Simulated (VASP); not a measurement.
# ZrZnAs4 (F-43m) in VASP: single point with LDA

Aim: the single point of ZrZnAs4 with LDA.

Everything below comes from runs of VASP 6.6.1. Logs are shortened: lines on timing, memory, paths and dates and some standing lists are left out, and cuts for length are marked.

### 1 The cell of the first run

It takes space group F-43m (No. 216, cubic). The conventional cell has a = 7.607 Å, b = 7.607 Å, c = 7.607 Å, α = 90.00°, β = 90.00°, γ = 90.00°. As (site symmetry 3m) has 6 As at 2.69 Å and 3 Zr at 3.15 Å and 3 Zn at 3.15 Å within 3.5 Å. Within 4.1 Å of Zr (site symmetry -43m) lie 12 As at 3.15 Å and 4 Zn at 3.29 Å. Zn (site symmetry -43m) has 12 As at 3.15 Å and 4 Zr at 3.29 Å within 4.2 Å.

### 2 Single point, LDA, non-collinear spin, zero start, spin-orbit coupling

File INCAR:

```
ALGO = Normal
EDIFF = 1E-7
ENCUT = 520
GGA_COMPAT = False
ISIF = 2
ISMEAR = -1
LASPH = True
LCHARG = False
LMAXMIX = 4
LORBIT = 11
LORBMOM = True
LREAL = False
LSORBIT = True
LWAVE = False
MAGMOM = 0 0 0 0 0 0 0 0 0 0 0 0 0 0 0 0 0 0
NBANDS = 60
NELM = 150
PREC = Accurate
SIGMA = 0.1
```

File KPOINTS:

```
k-points
0
Gamma
  6 6 6
```

File POSCAR:

```
ZrZnAs4
1.0
    0.0000000000      3.8036816632      3.8036816632
    3.8036816632      0.0000000000      3.8036816632
    3.8036816632      3.8036816632      0.0000000000
As Zr Zn
4 1 1
Direct
    0.6250509471      0.6250509471      0.6250509471
    0.1248471588      0.6250509471      0.6250509471
    0.6250509471      0.6250509471      0.1248471588
    0.6250509471      0.1248471588      0.6250509471
    0.0000000000      0.0000000000      0.0000000000
    0.2500000000      0.2500000000      0.2500000000
```

Potentials or basis: VASP PAW LDA potentials, release 64 (As, Zr_sv, Zn).

Launch:

```sh
$ cat potpaw_LDA.64/As/POTCAR potpaw_LDA.64/Zr_sv/POTCAR potpaw_LDA.64/Zn/POTCAR > POTCAR
$ mpirun -np 1 vasp_ncl > vasp.out
```

OUTCAR:

```text
EDIFF = 1E-7
   ENCUT = 520
   ISIF = 2
   ISMEAR = -1
   LASPH = True
   LORBIT = 11
   LREAL = False
   LSORBIT = True
   NELM = 150
   PREC = Accurate

 ion  position               nearest neighbor table
   1  0.625  0.625  0.625-   2 2.69   3 2.69   4 2.69   3 2.69   4 2.69   2 2.69   5 3.15   5 3.15
                             5 3.15
   2  0.125  0.625  0.625-   1 2.69   3 2.69   4 2.69   1 2.69   3 2.69   4 2.69   5 3.15   5 3.15
                             5 3.15
   3  0.625  0.625  0.125-   1 2.69   2 2.69   4 2.69   1 2.69   4 2.69   2 2.69   5 3.15   5 3.15
                             5 3.15
   4  0.625  0.125  0.625-   1 2.69   2 2.69   3 2.69   3 2.69   1 2.69   2 2.69   5 3.15   5 3.15
                             5 3.15
   5  0.000  0.000  0.000-   2 3.15   3 3.15   4 3.15   1 3.15   1 3.15   1 3.15   4 3.15   2 3.15
                             4 3.15   3 3.15   2 3.15   3 3.15   6 3.29   6 3.29   6 3.29   6 3.29
   6  0.250  0.250  0.250-   5 3.29   5 3.29   5 3.29   5 3.29

  LATTYP: Found a face centered cubic cell.
 ALAT       =     7.6073633264

  Lattice vectors:

 A1 = (   0.0000000000,   3.8036816632,   3.8036816632)
 A2 = (   3.8036816632,   0.0000000000,   3.8036816632)
 A3 = (   3.8036816632,   3.8036816632,   0.0000000000)

Analysis of symmetry for initial positions (statically):
=====================================================================
 Subroutine PRICEL returns:
 Original cell was already a primitive cell.

 Routine SETGRP: Setting up the symmetry group for a
 face centered cubic supercell.

 Subroutine GETGRP returns: Found 24 space group operations
 (whereof 24 operations were pure point group operations)
 out of a pool of 48 trial point group operations.

The static configuration has the point symmetry T_d .

Analysis of symmetry for dynamics (positions and initial velocities):
=====================================================================
 Subroutine PRICEL returns:
 Original cell was already a primitive cell.

 Routine SETGRP: Setting up the symmetry group for a
 face centered cubic supercell.

 Subroutine GETGRP returns: Found 24 space group operations
 (whereof 24 operations were pure point group operations)
 out of a pool of 48 trial point group operations.

The dynamic configuration has the point symmetry T_d .

Analysis of structural, dynamic, and magnetic symmetry:
=====================================================================
 Subroutine PRICEL returns:
 Original cell was already a primitive cell.

 Routine SETGRP: Setting up the symmetry group for a
 face centered cubic supercell.

 Subroutine GETGRP returns: Found 24 space group operations
 (whereof 24 operations were pure point group operations)
 out of a pool of 48 trial point group operations.

The overall configuration has the point symmetry T_d .

 Subroutine INISYM returns: Found 24 space group operations
 (whereof 24 operations are pure point group operations),
 and found     1 'primitive' translations

----------------------------------------------------------------------------------------

                                     Primitive cell

  volume of cell :     110.0633

  direct lattice vectors                    reciprocal lattice vectors
     0.000000000  3.803681663  3.803681663    -0.131451589  0.131451589  0.131451589
     3.803681663  0.000000000  3.803681663     0.131451589 -0.131451589  0.131451589
     3.803681663  3.803681663  0.000000000     0.131451589  0.131451589 -0.131451589

  length of vectors
     5.379218195  5.379218195  5.379218195     0.227680831  0.227680831  0.227680831

  position of ions in fractional coordinates (direct lattice)
     0.625050947  0.625050947  0.625050947
     0.124847159  0.625050947  0.625050947
     0.625050947  0.625050947  0.124847159
     0.625050947  0.124847159  0.625050947
     0.000000000  0.000000000  0.000000000
     0.250000000  0.250000000  0.250000000

  ion indices of the primitive-cell ions
   primitive index   ion index
                 1           1
                 2           2
                 3           3
                 4           4
                 5           5
                 6           6

----------------------------------------------------------------------------------------

 KPOINTS: k-points

Automatic generation of k-mesh.
 Grid dimensions read from file:
 generate k-points for:    6    6    6

 Generating k-lattice:

  Cartesian coordinates                     Fractional coordinates (reciprocal lattice)
    -0.021908598  0.021908598  0.021908598     0.166666667  0.000000000  0.000000000
     0.021908598 -0.021908598  0.021908598     0.000000000  0.166666667  0.000000000
[... 83 lines left out ...]
   IVDW    =     0    specifies the selected vdW correction
   LEPSILON=     F    determine dielectric tensor
   LRPA    =     F    only Hartree local field effects (RPA)
  energy-cutoff  :      520.00
  volume of cell :      110.06
 maximum number of plane-waves:      5950
   NGX = 21   NGY = 21   NGZ = 21

 number of electron      44.0000014 magnetization       0.0000000      0.0000000      0.0000000

 number of electron      44.0000014 magnetization      -0.0000000      0.0000000     -0.0000000

 number of electron      44.0000014 magnetization      -0.0000000      0.0000000      0.0000000

 Free energy of the ion-electron system (eV)
  ---------------------------------------------------
  ext. energy  EPLUGINS =         0.00000000
  ---------------------------------------------------
  free energy    TOTEN  =       -31.86268884 eV

  energy without entropy =      -31.73150504  energy(sigma->0) =      -31.79709694

 E-fermi :   7.3889     XC(G=0): -11.2370

 val. band max:        7.3541258928   @ k =  -0.3333   0.3333   0.0000
 cond. band min:       7.4420364866   @ k =  -0.3333   0.5000   0.1667
 fundamental gap:      0.0879105938
 Fermi energy:         7.3889387368

 k-point     1 :       0.0000    0.0000    0.0000
  band No.  band energies     occupation
      1     -42.1608      1.00000
      2     -42.1608      1.00000
      3     -21.4906      1.00000
      4     -21.4906      1.00000
      5     -19.7500      1.00000
      6     -19.7500      1.00000
[... 1287 lines left out ...]
     55       9.7029      0.00000
     56       9.7879      0.00000
 [bands above 56 left out]

------------------------ aborting loop because EDIFF is reached ----------------------------------------

  FORCE on cell =-STRESS in cart. coord.  units (eV):
  Direction    XX          YY          ZZ          XY          YZ          ZX
  --------------------------------------------------------------------------------------
  -------------------------------------------------------------------------------------
  Total        0.2835408      0.2835408      0.2835408     -0.0000000     -0.0000000      0.0000000
  in kB        4.1274682      4.1274682      4.1274682     -0.0000000     -0.0000000      0.0000000
  external PRESSURE =       4.1274682 kB  Pullay stress =       0.0000000 kB

 VOLUME and BASIS-vectors are now :
 -----------------------------------------------------------------------------
  energy-cutoff  :      520.00
  volume of cell :      110.06
      direct lattice vectors                 reciprocal lattice vectors
     0.000000000  3.803681663  3.803681663    -0.131451589  0.131451589  0.131451589
     3.803681663  0.000000000  3.803681663     0.131451589 -0.131451589  0.131451589
     3.803681663  3.803681663  0.000000000     0.131451589  0.131451589 -0.131451589

 POSITION                                       TOTAL-FORCE (eV/Angst)
 -----------------------------------------------------------------------------------
      4.75499      4.75499      4.75499         0.000673      0.000673      0.000673
      4.75499      2.85237      2.85237         0.000673     -0.000673     -0.000673
      2.85237      2.85237      4.75499        -0.000673     -0.000673      0.000673
      2.85237      4.75499      2.85237        -0.000673      0.000673     -0.000673
      0.00000      0.00000      0.00000         0.000000      0.000000      0.000000
      1.90184      1.90184      1.90184         0.000000      0.000000      0.000000
 -----------------------------------------------------------------------------------
    total drift:                               -0.000000     -0.000000     -0.000000

  FREE ENERGIE OF THE ION-ELECTRON SYSTEM (eV)
  ---------------------------------------------------
  free  energy   TOTEN  =       -31.8626888428 eV

  energy  without entropy=      -31.7315050396  energy(sigma->0) =      -31.79709694

 orbital moment (x)

 # of ion     p       d       tot
 ----------------------------------------
  1        -0.000  -0.000  -0.000
  2         0.000   0.000   0.000
  3         0.000   0.000   0.000
  4        -0.000   0.000  -0.000
  5         0.000   0.000   0.000
  6         0.000  -0.000  -0.000
 ----------------------------------------
           -0.000  -0.000  -0.000

 orbital moment (y)

 # of ion     p       d       tot
 ----------------------------------------
  1        -0.000   0.000  -0.000
  2        -0.000   0.000  -0.000
  3        -0.000  -0.000  -0.000
  4        -0.000   0.000  -0.000
  5         0.000  -0.000  -0.000
  6         0.000  -0.000  -0.000
 ----------------------------------------
           -0.000  -0.000  -0.000

 orbital moment (z)

 # of ion     p       d       tot
 ----------------------------------------
  1         0.000   0.000   0.000
  2        -0.000   0.000  -0.000
  3        -0.000  -0.000  -0.000
  4         0.000  -0.000   0.000
  5         0.000  -0.000  -0.000
  6         0.000   0.000   0.000
 ----------------------------------------
           -0.000  -0.000  -0.000

 Spin-Orbit-Coupling matrix elements

 Ion:    1  E_soc:     -0.0268421
 l=   1
     0.0000000    -0.0044602    -0.0044602
    -0.0044602     0.0000000    -0.0044602
    -0.0044602    -0.0044602     0.0000000
 l=   2
     0.0000000    -0.0000040     0.0000000    -0.0000040    -0.0000095
    -0.0000040     0.0000000    -0.0000071    -0.0000040    -0.0000024
     0.0000000    -0.0000071     0.0000000    -0.0000071     0.0000000
    -0.0000040    -0.0000040    -0.0000071     0.0000000    -0.0000024
    -0.0000095    -0.0000024     0.0000000    -0.0000024     0.0000000
 l=   3
     0.0000000     0.0000000     0.0000000     0.0000000     0.0000000     0.0000000     0.0000000
     0.0000000     0.0000000     0.0000000     0.0000000     0.0000000     0.0000000     0.0000000
     0.0000000     0.0000000     0.0000000     0.0000000     0.0000000     0.0000000     0.0000000
     0.0000000     0.0000000     0.0000000     0.0000000     0.0000000     0.0000000     0.0000000
[... 89 lines left out ...]
 l=   2
     0.0000000    -0.0001951     0.0000000    -0.0001951    -0.0008225
    -0.0001951     0.0000000    -0.0006169    -0.0001951    -0.0002056
     0.0000000    -0.0006169     0.0000000    -0.0006169     0.0000000
    -0.0001951    -0.0001951    -0.0006169     0.0000000    -0.0002056
    -0.0008225    -0.0002056     0.0000000    -0.0002056     0.0000000
 l=   3
     0.0000000     0.0000000     0.0000000     0.0000000     0.0000000     0.0000000     0.0000000
     0.0000000     0.0000000     0.0000000     0.0000000     0.0000000     0.0000000     0.0000000
     0.0000000     0.0000000     0.0000000     0.0000000     0.0000000     0.0000000     0.0000000
     0.0000000     0.0000000     0.0000000     0.0000000     0.0000000     0.0000000     0.0000000
     0.0000000     0.0000000     0.0000000     0.0000000     0.0000000     0.0000000     0.0000000
     0.0000000     0.0000000     0.0000000     0.0000000     0.0000000     0.0000000     0.0000000
     0.0000000     0.0000000     0.0000000     0.0000000     0.0000000     0.0000000     0.0000000

 total charge

# of ion       s       p       d       tot
------------------------------------------
    1        1.339   1.335   0.078   2.752
    2        1.339   1.335   0.078   2.752
    3        1.339   1.335   0.078   2.752
    4        1.339   1.335   0.078   2.752
    5        2.121   5.930   1.622   9.673
    6        0.690   0.262   9.734  10.686
--------------------------------------------------
tot          8.165  11.531  11.669  31.365

 magnetization (x)

# of ion       s       p       d       tot
------------------------------------------
    1        0.000  -0.000   0.000   0.000
    2       -0.000  -0.000   0.000  -0.000
    3        0.000   0.000   0.000   0.000
    4       -0.000  -0.000  -0.000  -0.000
    5        0.000   0.000   0.000   0.000
    6        0.000   0.000  -0.000   0.000
--------------------------------------------------
tot          0.000  -0.000   0.000  -0.000

 magnetization (y)

# of ion       s       p       d       tot
------------------------------------------
    1        0.000  -0.000  -0.000   0.000
    2        0.000   0.000   0.000   0.000
    3       -0.000  -0.000  -0.000  -0.000
    4       -0.000   0.000   0.000   0.000
    5       -0.000  -0.000   0.000   0.000
    6        0.000   0.000  -0.000  -0.000
--------------------------------------------------
tot         -0.000   0.000   0.000   0.000

 magnetization (z)

# of ion       s       p       d       tot
------------------------------------------
    1        0.000   0.000   0.000   0.000
    2        0.000  -0.000   0.000  -0.000
    3       -0.000   0.000   0.000   0.000
    4       -0.000   0.000   0.000   0.000
    5       -0.000  -0.000   0.000   0.000
    6        0.000  -0.000   0.000   0.000
--------------------------------------------------
tot          0.000   0.000   0.000   0.000
```

Run time: 8.3 min. Hardware: 1 thread of Intel Xeon Platinum 8259CL at 2.50GHz (Skylake/Cascade Lake), shared host; peak memory 0.52 GiB.

What came out:

```
Free energy                                           : -31.8627 eV
Pressure                                              : 0.4 GPa
Net moment                                            : 0.00 μB per cell
Valence electrons inside the program's atomic spheres : As 2.75; Zr 9.67; Zn 10.69
```

Moments on the atoms (μB; x, y, z):
```
As  0.00 0.00 0.00
As  0.00 0.00 0.00
As  0.00 0.00 0.00
As  0.00 0.00 0.00
Zr  0.00 0.00 0.00
Zn  0.00 0.00 0.00
```
